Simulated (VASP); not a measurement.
# BP in VASP: single point with PBEsol

Aim: the single point of BP with PBEsol.

Program: VASP 6.6.1. These are calculated values, not measurements. Logs are shortened: lines on timing, memory, paths and dates and some standing lists are left out, and cuts for length are marked.

### Step 1. The cell of the first run

The cell holds a slab with vacuum, 2 atoms: a = 3.186 Å, b = 3.186 Å, c = 21.340 Å, α = 90.00°, β = 90.00°, γ = 120.00°.

### Step 2. Single point, PBEsol

INCAR

```
SYSTEM = BP
ALGO = Normal
DIPOL = 0.5 0.5 0.653
EDIFF = 1E-6
ENCUT = 420
GGA = PS
GGA_COMPAT = .FALSE.
IDIPOL = 3
ISIF = 2
ISMEAR = 0
LASPH = .TRUE.
LCHARG = .FALSE.
LDIPOL = .TRUE.
LREAL = .FALSE.
LWAVE = .FALSE.
NBANDS = 11
NELM = 120
NELMDL = -8
PREC = Accurate
SIGMA = 0.04
```

KPOINTS

```
k-points
0
G
  12 12 1
  0 0 0
```

POSCAR

```
BP
1.0
    3.1860458675      0.0000000000      0.0000000000
   -1.5930229338      2.7591966589      0.0000000000
    0.0000000000      0.0000000000     21.3400000000
B P
1 1
Direct
    0.3333333333      0.6666666667      0.6535632804
    0.0000000000      0.0000000000      0.6532212745
```

Potentials or basis: VASP PAW PBE potentials, release 64 (B, P).

Launch:

```bash
$ cat potpaw_PBE.64/B/POTCAR potpaw_PBE.64/P/POTCAR > POTCAR
$ mpirun -np 1 vasp_std > vasp.out
```

OUTCAR:

```text
SYSTEM = BP
   EDIFF = 1E-6
   ENCUT = 420
   GGA = PS
   ISIF = 2
   ISMEAR = 0
   LASPH = .TRUE.
   LREAL = .FALSE.
   NELM = 120
   NELMDL = -8
   PREC = Accurate

 ion  position               nearest neighbor table
   1  0.333  0.667  0.654-   2 1.84   2 1.84   2 1.84
   2  0.000  0.000  0.653-   1 1.84   1 1.84   1 1.84

  LATTYP: Found a hexagonal cell.
 ALAT       =     3.1860458675
 C/A-ratio  =     6.6979575585

  Lattice vectors:

 A1 = (   3.1860458675,   0.0000000000,   0.0000000000)
 A2 = (  -1.5930229338,   2.7591966589,   0.0000000000)
 A3 = (   0.0000000000,   0.0000000000,  21.3400000000)

Analysis of symmetry for initial positions (statically):
=====================================================================
 Subroutine PRICEL returns:
 Original cell was already a primitive cell.

 Routine SETGRP: Setting up the symmetry group for a
 hexagonal supercell.

 Subroutine GETGRP returns: Found  6 space group operations
 (whereof  6 operations were pure point group operations)
 out of a pool of 24 trial point group operations.

The static configuration has the point symmetry C_3v.

Analysis of symmetry for dynamics (positions and initial velocities):
=====================================================================
 Subroutine PRICEL returns:
 Original cell was already a primitive cell.

 Routine SETGRP: Setting up the symmetry group for a
 hexagonal supercell.

 Subroutine GETGRP returns: Found  6 space group operations
 (whereof  6 operations were pure point group operations)
 out of a pool of 24 trial point group operations.

The dynamic configuration has the point symmetry C_3v.

 Subroutine INISYM returns: Found  6 space group operations
 (whereof  6 operations are pure point group operations),
 and found     1 'primitive' translations

----------------------------------------------------------------------------------------

                                     Primitive cell

  volume of cell :     187.5984

  direct lattice vectors                    reciprocal lattice vectors
     3.186045867  0.000000000  0.000000000     0.313868677  0.181212165  0.000000000
    -1.593022934  2.759196659  0.000000000     0.000000000  0.362424330  0.000000000
     0.000000000  0.000000000 21.340000000     0.000000000  0.000000000  0.046860356

  length of vectors
     3.186045867  3.186045868 21.340000000     0.362424330  0.362424330  0.046860356

  position of ions in fractional coordinates (direct lattice)
     0.333333333  0.666666667  0.653563280
     0.000000000  0.000000000  0.653221274

  ion indices of the primitive-cell ions
   primitive index   ion index
                 1           1
                 2           2

----------------------------------------------------------------------------------------

 KPOINTS: k-points

Automatic generation of k-mesh.
 Grid dimensions read from file:
 generate k-points for:   12   12    1

 Generating k-lattice:

  Cartesian coordinates                     Fractional coordinates (reciprocal lattice)
     0.026155723  0.015101014  0.000000000     0.083333333  0.000000000  0.000000000
     0.000000000  0.030202027  0.000000000     0.000000000  0.083333333  0.000000000
     0.000000000  0.000000000  0.046860356     0.000000000  0.000000000  1.000000000

  Length of vectors
     0.030202027  0.030202027  0.046860356

  Shift w.r.t. Gamma in fractional coordinates (k-lattice)
     0.000000000  0.000000000  0.000000000

 Subroutine IBZKPT returns following result:
 ===========================================

 Found     19 irreducible k-points:

 Following reciprocal coordinates:
            Coordinates               Weight
  0.000000  0.000000  0.000000      1.000000
  0.083333  0.000000  0.000000      6.000000
  0.166667 -0.000000  0.000000      6.000000
  0.250000  0.000000  0.000000      6.000000
  0.333333  0.000000  0.000000      6.000000
  0.416667 -0.000000  0.000000      6.000000
[... 11 lines left out ...]
  0.333333  0.250000  0.000000     12.000000
  0.333333  0.333333  0.000000      2.000000
   k-points           NKPTS =     19   k-points in BZ     NKDIM =     19   number of bands    NBANDS=     11
   number of dos      NEDOS =    301   number of ions     NIONS =      2
   total plane-waves  NPLWV =  82944
   dimension x,y,z NGX =    24 NGY =   24 NGZ =  144
   dimension x,y,z NGXF=    48 NGYF=   48 NGZF=  288
   ions per type =               1   1
   NGX,Y,Z   is equivalent  to a cutoff of  12.52, 12.52, 11.22 a.u.
   NGXF,Y,Z  is equivalent  to a cutoff of  25.05, 25.05, 22.44 a.u.
 SYSTEM =  BP
   PREC   = accura    normal or accurate (medium, high low for compatibility)
   ISTART =      0    job   : 0-new  1-cont  2-samecut
   ICHARG =      2    charge: 1-file 2-atom 10-const
   ISPIN  =      1    spin polarized calculation?
   LNONCOLLINEAR =      F non collinear calculations
   LSORBIT =      F    spin-orbit coupling
   LASPH  =      T    aspherical Exc in radial PAW
   ENCUT  =  420.0 eV  30.87 Ry    5.56 a.u.   5.32  5.32 35.66*2*pi/ulx,y,z
   NELM   =    120;   NELMIN=  2; NELMDL= -8     # of ELM steps
   EDIFF  = 0.1E-05   stopping-criterion for ELM
   LREAL  =      F    real-space projection
   EDIFFG = 0.1E-04   stopping-criterion for IOM
   NSW    =      0    number of steps for IOM
   IBRION =     -1    ionic relax: 0-MD 1-quasi-New 2-CG
   NFREE  =      0    steps in history (QN), initial steepest desc. (CG)
   ISIF   =      2    stress and relaxation
   ISYM   =      2    0-nonsym 1-usesym 2-fastsym
   POTIM  = 0.5000    time-step for ionic-motion
   TEBEG  =    0.0;   TEEND  =   0.0 temperature during run
   PSTRESS=    0.0 pullay stress
   NELECT =       8.0000    total number of electrons
   NUPDOWN=      -1.0000    fix difference up-down
   EMIN   =  10.00;   EMAX   =-10.00  energy-range for DOS
   EFERMI =   0.00;   METHOD = LEGACY
   ISMEAR =     0;   SIGMA  =   0.04  broadening in eV -4-tet -1-fermi 0-gaus
   EFERMI_NEDOS =   21; number of points for ismear=-14 and -15
   IALGO  =     38    algorithm
   IMIX   =      4    mixing-type and parameters
     AMIX     =   0.40;   BMIX     =  1.00
     AMIX_MAG =   1.60;   BMIX_MAG =  1.00
  volume/ion in A,a.u.               =      93.80       632.99
  Fermi-wavevector in a.u.,A,eV,Ry     =   0.571955  1.080838  4.450907  0.327132
  Thomas-Fermi vector in A             =   1.612630
   LORBIT       =      0    0 simple, 1 ext, 2 COOP (PROOUT), +10 PAW based schemes
   GGA     = PS    functional components
   LHFCALC =     F    Hartree Fock is set to
   AEXX    =    0.0000 exact exchange contribution
   IVDW    =     0    specifies the selected vdW correction
   LEPSILON=     F    determine dielectric tensor
   LRPA    =     F    only Hartree local field effects (RPA)
 non-spin polarized calculation
 Gauss-broadening in eV      SIGMA  =   0.04
  energy-cutoff  :      420.00
  volume of cell :      187.60
 maximum number of plane-waves:      3707
 NGX is ok and might be reduce to    24
   NGX = 11   NGY = 11   NGZ = 71

 dipolmoment           0.000000      0.000000     -0.000000 electrons x Angstroem

 number of electron       8.0000001 magnetization

 dipolmoment           0.000000      0.000000      0.000201 electrons x Angstroem

 Free energy of the ion-electron system (eV)
  ---------------------------------------------------
  ext. energy  EPLUGINS =         0.00000000
  ---------------------------------------------------
  free energy    TOTEN  =       -12.70883932 eV

  energy without entropy =      -12.70883932  energy(sigma->0) =      -12.70883932

 E-fermi :  -3.4142     XC(G=0):  -2.0303

 val. band max:       -3.6181925844   @ k =   0.3333   0.3333   0.0000
 cond. band min:      -2.7626636498   @ k =   0.3333   0.3333   0.0000
 fundamental gap:      0.8555289345
 Fermi energy:        -3.4142210879

 k-point     1 :       0.0000    0.0000    0.0000
  band No.  band energies     occupation
      1     -17.4184      2.00000
      2      -7.8945      2.00000
      3      -5.2234      2.00000
      4      -5.2234      2.00000
      5       0.1850      0.00000
      6       1.0906      0.00000
      7       1.0906      0.00000
      8       1.3631      0.00000
      9       1.5677      0.00000
     10       2.2820      0.00000
     11       2.4757      0.00000

 k-point     2 :       0.0833    0.0000    0.0000
  band No.  band energies     occupation
      1     -17.3106      2.00000
      2      -7.7773      2.00000
      3      -5.7634      2.00000
      4      -5.4356      2.00000
      5       0.3029      0.00000
      6       0.9122      0.00000
      7       1.4974      0.00000
      8       1.5335      0.00000
      9       1.7093      0.00000
     10       2.6101      0.00000
     11       2.6660      0.00000

 k-point     3 :       0.1667   -0.0000    0.0000
  band No.  band energies     occupation
      1     -16.9902      2.00000
      2      -7.4285      2.00000
      3      -7.0410      2.00000
      4      -5.9236      2.00000
      5       0.3866      0.00000
      6       0.7972      0.00000
      7       1.8978      0.00000
      8       2.1216      0.00000
      9       2.7083      0.00000
     10       2.9989      0.00000
     11       3.2046      0.00000

 k-point     4 :       0.2500    0.0000    0.0000
  band No.  band energies     occupation
      1     -16.4674      2.00000
      2      -8.5756      2.00000
      3      -6.8580      2.00000
      4      -6.4552      2.00000
      5      -0.0291      0.00000
      6       1.3969      0.00000
      7       1.5788      0.00000
      8       2.5838      0.00000
      9       2.8056      0.00000
     10       3.6923      0.00000
     11       3.8964      0.00000

 k-point     5 :       0.3333    0.0000    0.0000
  band No.  band energies     occupation
      1     -15.7709      2.00000
      2     -10.0939      2.00000
      3      -6.8927      2.00000
      4      -6.0933      2.00000
      5      -0.4062      0.00000
      6      -0.0608      0.00000
      7       2.2890      0.00000
      8       3.5104      0.00000
      9       3.7614      0.00000
     10       4.6251      0.00000
     11       4.8220      0.00000
[... 141 lines left out ...]
 k-point    16 :       0.4167    0.1667    0.0000
  band No.  band energies     occupation
      1     -14.2958      2.00000
      2     -11.7986      2.00000
      3      -8.6753      2.00000
      4      -4.3651      2.00000
      5      -2.2616      0.00000
      6       1.2981      0.00000
      7       3.8979      0.00000
      8       4.5180      0.00000
      9       5.6129      0.00000
     10       6.6101      0.00000
     11       6.8513      0.00000

 k-point    17 :       0.2500    0.2500    0.0000
  band No.  band energies     occupation
      1     -14.7745      2.00000
      2     -10.8139      2.00000
      3      -9.0866      2.00000
      4      -4.9549      2.00000
      5      -1.3580      0.00000
      6       2.6134      0.00000
      7       3.5339      0.00000
      8       3.5912      0.00000
      9       4.4095      0.00000
     10       5.2024      0.00000
     11       5.2762      0.00000

 k-point    18 :       0.3333    0.2500    0.0000
  band No.  band energies     occupation
      1     -14.1528      2.00000
      2     -11.4808      2.00000
      3      -9.5623      2.00000
      4      -4.1395      2.00000
      5      -2.2863      0.00000
      6       2.9491      0.00000
      7       3.0500      0.00000
      8       4.4947      0.00000
      9       5.6193      0.00000
     10       6.4777      0.00000
     11       6.6320      0.00000

 k-point    19 :       0.3333    0.3333    0.0000
  band No.  band energies     occupation
      1     -13.8860      2.00000
      2     -11.5369      2.00000
      3     -10.0218      2.00000
      4      -3.6182      2.00000
      5      -2.7627      0.00000
      6       2.6752      0.00000
      7       3.8024      0.00000
      8       4.8829      0.00000
      9       6.1592      0.00000
     10       7.2064      0.00000
     11       7.3139      0.00000

------------------------ aborting loop because EDIFF is reached ----------------------------------------

 vacuum level on the upper side and lower side of the slab       (xc-potential included)        -0.125        -0.127

  FORCE on cell =-STRESS in cart. coord.  units (eV):
  Direction    XX          YY          ZZ          XY          YZ          ZX
  --------------------------------------------------------------------------------------
  -------------------------------------------------------------------------------------
  Total        0.4957052      0.4957052     -0.0040370     -0.0000000      0.0000000     -0.0000000
  in kB        4.2335525      4.2335525     -0.0344782     -0.0000000      0.0000000     -0.0000000
  external PRESSURE =       2.8108756 kB  Pullay stress =       0.0000000 kB

 VOLUME and BASIS-vectors are now :
 -----------------------------------------------------------------------------
  energy-cutoff  :      420.00
  volume of cell :      187.60
      direct lattice vectors                 reciprocal lattice vectors
     3.186045867  0.000000000  0.000000000     0.313868677  0.181212165  0.000000000
    -1.593022934  2.759196659  0.000000000     0.000000000  0.362424330  0.000000000
     0.000000000  0.000000000 21.340000000     0.000000000  0.000000000  0.046860356

 POSITION                                       TOTAL-FORCE (eV/Angst)
 -----------------------------------------------------------------------------------
     -0.00000      1.83946     13.94704         0.000000      0.000000     -0.018807
      0.00000      0.00000     13.93974        -0.000000     -0.000000      0.018807
 -----------------------------------------------------------------------------------
    total drift:                                0.000000     -0.000000     -0.000022

  FREE ENERGIE OF THE ION-ELECTRON SYSTEM (eV)
  ---------------------------------------------------
  free  energy   TOTEN  =       -12.7088393204 eV

  energy  without entropy=      -12.7088393204  energy(sigma->0) =      -12.70883932

 vacuum level on the upper side and lower side of the slab         1.388         1.384
```

Run time: 56 s. Hardware: 1 thread of Intel Xeon 8481C, shared host; peak memory 0.27 GiB.

What came out:

* Free energy: -12.7088 eV
* Largest force: 0.019 eV/Å
* Band gap on the k mesh: 0.86 eV

Forces on the atoms (eV/Å):
```
B    0.000  0.000 -0.019
P    0.000  0.000  0.019
```

Levels at points of the mesh, in eV from the valence-band top:
| k point | band 2 | band 3 | band 4 | band 5 | band 6 | band 7 |
| --- | --- | --- | --- | --- | --- | --- |
| (0.00, 0.00, 0.00) | -4.28 | -1.61 | -1.61 | 3.80 | 4.71 | 4.71 |
| (0.50, 0.00, 0.00) | -8.40 | -3.65 | -1.09 | 1.42 | 2.88 | 7.93 |

Caveat: the PAW data sets were made with another functional, which shifts forces and pressure a little.
